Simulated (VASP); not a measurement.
# CoSi in VASP: notebook, part 2 of 2

VASP 6.6.1. Earlier steps stand in the parts before.

### 4 Relaxation of cell and atoms, PBE

This run uses another cell than the first one: it holds 2 atoms, not 4.

INCAR reads:

```
SYSTEM = CoSi
  ALGO = Normal
  EDIFF = 1E-6
  EDIFFG = -0.01
  ENCUT = 600
  GGA = PE
  IBRION = 2
  ISIF = 3
  ISMEAR = 0
  LASPH = .TRUE.
  LCHARG = .FALSE.
  LREAL = .FALSE.
  LWAVE = .FALSE.
  NELM = 60
  NSW = 100
  PREC = Accurate
  SIGMA = 0.1
```

KPOINTS reads:

```
k-points
0
G
  20 20 20
  0 0 0
```

POSCAR reads:

```
CoSi
1.0
    2.8522732086      0.0000000000      0.0000000000
    0.0000000000      2.8522732086      0.0000000000
    0.0000000000      0.0000000000      2.6406692787
Co Si
1 1
Direct
    0.5000000000      0.5000000000      0.0000000000
    0.0000000000      0.0000000000      0.5000000000
```

Potentials or basis: VASP PAW PBE potentials, release 64 (Co, Si).

Launch:

```sh
cat potpaw_PBE.64/Co/POTCAR potpaw_PBE.64/Si/POTCAR > POTCAR
mpirun -np 1 vasp_std > vasp.out
```

OUTCAR:

```text
SYSTEM = CoSi
   EDIFF = 1E-6
   EDIFFG = -0.01
   ENCUT = 600
   GGA = PE
   IBRION = 2
   ISIF = 3
   ISMEAR = 0
   LASPH = .TRUE.
   LREAL = .FALSE.
   NELM = 60
   NSW = 100
   PREC = Accurate

 ion  position               nearest neighbor table
   1  0.500  0.500  0.000-   2 2.41   2 2.41   2 2.41   2 2.41   2 2.41   2 2.41   2 2.41   2 2.41

   2  0.000  0.000  0.500-   1 2.41   1 2.41   1 2.41   1 2.41   1 2.41   1 2.41   1 2.41   1 2.41

  LATTYP: Found a simple tetragonal cell.
 ALAT       =     2.8522732086
 C/A-ratio  =     0.9258121805

  Lattice vectors:

 A1 = (   2.8522732086,   0.0000000000,   0.0000000000)
 A2 = (   0.0000000000,   2.8522732086,   0.0000000000)
 A3 = (   0.0000000000,   0.0000000000,   2.6406692787)

Analysis of symmetry for initial positions (statically):
=====================================================================
 Subroutine PRICEL returns:
 Original cell was already a primitive cell.

 Routine SETGRP: Setting up the symmetry group for a
 simple tetragonal supercell.

 Subroutine GETGRP returns: Found 16 space group operations
 (whereof 16 operations were pure point group operations)
 out of a pool of 16 trial point group operations.

The static configuration has the point symmetry D_4h.

Analysis of symmetry for dynamics (positions and initial velocities):
=====================================================================
 Subroutine PRICEL returns:
 Original cell was already a primitive cell.

 Routine SETGRP: Setting up the symmetry group for a
 simple tetragonal supercell.

 Subroutine GETGRP returns: Found 16 space group operations
 (whereof 16 operations were pure point group operations)
 out of a pool of 16 trial point group operations.

The dynamic configuration has the point symmetry D_4h.

 Subroutine INISYM returns: Found 16 space group operations
 (whereof 16 operations are pure point group operations),
 and found     1 'primitive' translations

----------------------------------------------------------------------------------------

                                     Primitive cell

  volume of cell :      21.4831

  direct lattice vectors                    reciprocal lattice vectors
     2.852273209  0.000000000  0.000000000     0.350597550  0.000000000  0.000000000
     0.000000000  2.852273209  0.000000000     0.000000000  0.350597550  0.000000000
     0.000000000  0.000000000  2.640669279     0.000000000  0.000000000  0.378691875

  length of vectors
     2.852273209  2.852273209  2.640669279     0.350597550  0.350597550  0.378691875

  position of ions in fractional coordinates (direct lattice)
     0.500000000  0.500000000  0.000000000
     0.000000000  0.000000000  0.500000000

  ion indices of the primitive-cell ions
   primitive index   ion index
                 1           1
                 2           2

----------------------------------------------------------------------------------------

 KPOINTS: k-points

Automatic generation of k-mesh.
 Grid dimensions read from file:
 generate k-points for:   20   20   20

 Generating k-lattice:

[... 44 lines left out ...]
   number of dos      NEDOS =    301   number of ions     NIONS =      2
   total plane-waves  NPLWV =  13824
   dimension x,y,z NGX =    24 NGY =   24 NGZ =   24
   dimension x,y,z NGXF=    48 NGYF=   48 NGZF=   48
   ions per type =               1   1
   NGX,Y,Z   is equivalent  to a cutoff of  13.99, 13.99, 15.11 a.u.
   NGXF,Y,Z  is equivalent  to a cutoff of  27.98, 27.98, 30.22 a.u.
 SYSTEM =  CoSi
   PREC   = accura    normal or accurate (medium, high low for compatibility)
   ISTART =      0    job   : 0-new  1-cont  2-samecut
   ICHARG =      2    charge: 1-file 2-atom 10-const
   ISPIN  =      1    spin polarized calculation?
   LNONCOLLINEAR =      F non collinear calculations
   LSORBIT =      F    spin-orbit coupling
   LASPH  =      T    aspherical Exc in radial PAW
   ENCUT  =  600.0 eV  44.10 Ry    6.64 a.u.   5.70  5.70  5.27*2*pi/ulx,y,z
   NELM   =     60;   NELMIN=  2; NELMDL= -5     # of ELM steps
   EDIFF  = 0.1E-05   stopping-criterion for ELM
   LREAL  =      F    real-space projection
   EDIFFG = -.1E-01   stopping-criterion for IOM
   NSW    =    100    number of steps for IOM
   IBRION =      2    ionic relax: 0-MD 1-quasi-New 2-CG
   NFREE  =      1    steps in history (QN), initial steepest desc. (CG)
   ISIF   =      3    stress and relaxation
   ISYM   =      2    0-nonsym 1-usesym 2-fastsym
   POTIM  = 0.5000    time-step for ionic-motion
   TEBEG  =    0.0;   TEEND  =   0.0 temperature during run
   PSTRESS=    0.0 pullay stress
   NELECT =      13.0000    total number of electrons
   NUPDOWN=      -1.0000    fix difference up-down
   EMIN   =  10.00;   EMAX   =-10.00  energy-range for DOS
   EFERMI =   0.00;   METHOD = LEGACY
   ISMEAR =     0;   SIGMA  =   0.10  broadening in eV -4-tet -1-fermi 0-gaus
   EFERMI_NEDOS =   21; number of points for ismear=-14 and -15
   IALGO  =     38    algorithm
   IMIX   =      4    mixing-type and parameters
     AMIX     =   0.40;   BMIX     =  1.00
     AMIX_MAG =   1.60;   BMIX_MAG =  1.00
  volume/ion in A,a.u.               =      10.74        72.49
  Fermi-wavevector in a.u.,A,eV,Ry     =   1.384705  2.616713 26.087911  1.917407
  Thomas-Fermi vector in A             =   2.509184
   LORBIT       =      0    0 simple, 1 ext, 2 COOP (PROOUT), +10 PAW based schemes
   GGA     = PE    functional components
   LHFCALC =     F    Hartree Fock is set to
   AEXX    =    0.0000 exact exchange contribution
   IVDW    =     0    specifies the selected vdW correction
   LEPSILON=     F    determine dielectric tensor
   LRPA    =     F    only Hartree local field effects (RPA)
 conjugate gradient relaxation of ions
 non-spin polarized calculation
 Gauss-broadening in eV      SIGMA  =   0.10
  energy-cutoff  :      600.00
  volume of cell :       21.48
 maximum number of plane-waves:       736
 NGX is ok and might be reduce to    24

--------------------------------------- Ionic step        1  -------------------------------------------

 number of electron      12.9999997 magnetization

 Free energy of the ion-electron system (eV)
  ---------------------------------------------------
  ext. energy  EPLUGINS =         0.00000000
  ---------------------------------------------------
  free energy    TOTEN  =       -13.26812134 eV

  energy without entropy =      -13.26060282  energy(sigma->0) =      -13.26436208

------------------------ aborting loop because EDIFF is reached ----------------------------------------

  FORCE on cell =-STRESS in cart. coord.  units (eV):
  Direction    XX          YY          ZZ          XY          YZ          ZX
  --------------------------------------------------------------------------------------
  -------------------------------------------------------------------------------------
  Total       -0.1208637     -0.1208637      0.1422109      0.0000000     -0.0000000     -0.0000000
  in kB       -9.0138464     -9.0138464     10.6058898      0.0000000     -0.0000000     -0.0000000
  external PRESSURE =      -2.4739344 kB  Pullay stress =       0.0000000 kB
[... 167 lines left out ...]
--------------------------------------- Ionic step        6  -------------------------------------------

 number of electron      12.9999994 magnetization

 Free energy of the ion-electron system (eV)
  ---------------------------------------------------
  ext. energy  EPLUGINS =         0.00000000
  ---------------------------------------------------
  free energy    TOTEN  =       -13.26941142 eV

  energy without entropy =      -13.26042521  energy(sigma->0) =      -13.26491832

 E-fermi :  12.7956     XC(G=0): -12.9562

 val. band max:       12.7949960807   @ k =   0.4000   0.2000   0.2500
 cond. band min:      12.7975097046   @ k =   0.3000   0.0000   0.3000
 fundamental gap:      0.0025136239
 Fermi energy:        12.7956389543

 k-point     1 :       0.0000    0.0000    0.0000
  band No.  band energies     occupation
      1      -1.4033      2.00000
      2       9.0620      2.00000
      3       9.0767      2.00000
      4      11.4402      2.00000
      5      11.6368      2.00000
      6      11.6368      2.00000
      7      15.1590      0.00000
      8      15.1590      0.00000
      9      17.4091      0.00000
     10      20.3099      0.00000
[... 287 lines left out ...]
 k-point    24 :       0.2000    0.1000    0.0000
  band No.  band energies     occupation
      1      -0.4966      2.00000
      2       8.2799      2.00000
      3       9.1844      2.00000
      4      10.6020      2.00000
      5      11.2517      2.00000
      6      11.5867      2.00000
      7      13.2155      0.00000
      8      15.3482      0.00000
      9      18.6897      0.00000
     10      21.0223      0.00000

 [... further k-points ...]
[... 5 lines left out ...]
  --------------------------------------------------------------------------------------
  -------------------------------------------------------------------------------------
  Total       -0.0162382     -0.0162382      0.0032534      0.0000000     -0.0000000      0.0000000
  in kB       -1.2128513     -1.2128513      0.2430005      0.0000000     -0.0000000      0.0000000
  external PRESSURE =      -0.7275674 kB  Pullay stress =       0.0000000 kB
[... 17 lines left out ...]
  FREE ENERGIE OF THE ION-ELECTRON SYSTEM (eV)
  ---------------------------------------------------
  free  energy   TOTEN  =       -13.2694114173 eV

  energy  without entropy=      -13.2604252134  energy(sigma->0) =      -13.26491832

 reached required accuracy - stopping structural energy minimisation
```

OSZICAR:

```text
N       E                     dE             d eps       ncg     rms          rms(c)
DAV:   1     0.433445759802E+02    0.43345E+02   -0.65725E+03 14536   0.157E+03
DAV:   2    -0.127677101066E+02   -0.56112E+02   -0.53215E+02 14568   0.220E+02
DAV:   3    -0.147033302659E+02   -0.19356E+01   -0.18572E+01 17528   0.487E+01
DAV:   4    -0.147446374057E+02   -0.41307E-01   -0.41215E-01 17338   0.647E+00
[... 45 lines left out ...]
DAV:   2    -0.132736049820E+02   -0.25667E-02   -0.54300E-02 17116   0.393E+00    0.503E-01
DAV:   3    -0.132694880900E+02    0.41169E-02   -0.24821E-02 17054   0.267E+00    0.718E-02
DAV:   4    -0.132694155186E+02    0.72571E-04   -0.25293E-04 15298   0.171E-01    0.198E-02
DAV:   5    -0.132694117072E+02    0.38114E-05   -0.16747E-05 19388   0.620E-02    0.635E-03
DAV:   6    -0.132694114173E+02    0.28990E-06   -0.10021E-06  8558   0.139E-02
   6 F= -.13269411E+02 E0= -.13264918E+02  d E =-.175130E-03
```

Wall time 5.7 min (1 thread of Intel Xeon Platinum 8375C at 2.90GHz (Ice Lake), shared host); peak memory 0.35 GiB.

Results:

```yaml
Free_energy: -13.2694 eV
Relaxed_volume: 10.73 Å³/atom
Relaxed_cell: a = 2.837 Å, b = 2.837 Å, c = 2.666 Å, α = 90.00°, β = 90.00°, γ = 90.00°
Space_group_after_relaxing_to_0.1_Å: P4/mmm (No. 123)
Energy_gained_by_relaxing: 0.6 meV/atom
Ionic_steps: 6
Pressure_after_relaxing: -0.1 GPa
Band_gap_on_the_k_mesh: zero (an odd number of electrons rules out a gap without spin polarisation)
```

The path:
| step | energy change (eV) | largest force (eV/Å) | pressure (GPa) | volume (Å³) |
| --- | --- | --- | --- | --- |
| 1 | 0.0000 | 0.0000 | -0.25 | 21.48 |
| 2 | -0.0009 | 0.0000 | 0.21 | 21.43 |
| 3 | -0.0011 | 0.0000 | 0.55 | 21.39 |
| 4 | -0.0011 | 0.0000 | 0.65 | 21.38 |
| 5 | -0.0012 | 0.0000 | -0.66 | 21.51 |
| 6 | -0.0013 | 0.0000 | -0.07 | 21.45 |

Final structure:
```
CELL_PARAMETERS angstrom
2.83680 0.00000 0.00000
0.00000 2.83680 0.00000
0.00000 0.00000 2.66552
ATOMIC_POSITIONS crystal
Co 0.50000 0.50000 0.00000
Si 0.00000 0.00000 0.50000
```

Caveat: the run has no spin polarisation.

### 5 The runs side by side

| task | cell | k mesh | cutoff (eV) | gap on the mesh (eV) | pressure (GPa) |
| --- | --- | --- | --- | --- | --- |
| single point | a = 4.032, b = 2.641, c = 4.035 Å, 4 atoms, atomic positions A | 4 × 6 × 4 | 520 | none | 0.0 |
| single point | a = 2.839, b = 2.839, c = 2.663 Å, 2 atoms, atomic positions B | 20 × 20 × 20 | 520 | none | -0.1 |
| relaxation of cell and atoms | relaxed from a = 2.852, b = 2.852, c = 2.641 Å, 2 atoms, atomic positions B | 20 × 20 × 20 | 600 | none | -0.1 |

Alike in all rows: level PBE; potentials or basis VASP PAW PBE potentials, release 64 (Co, Si); no spin polarisation; smearing gaussian 0.1 eV.

Caveats: some runs use coarse meshes; the run has no spin polarisation.

Absolute energies hang on the potentials; compare differences alone.
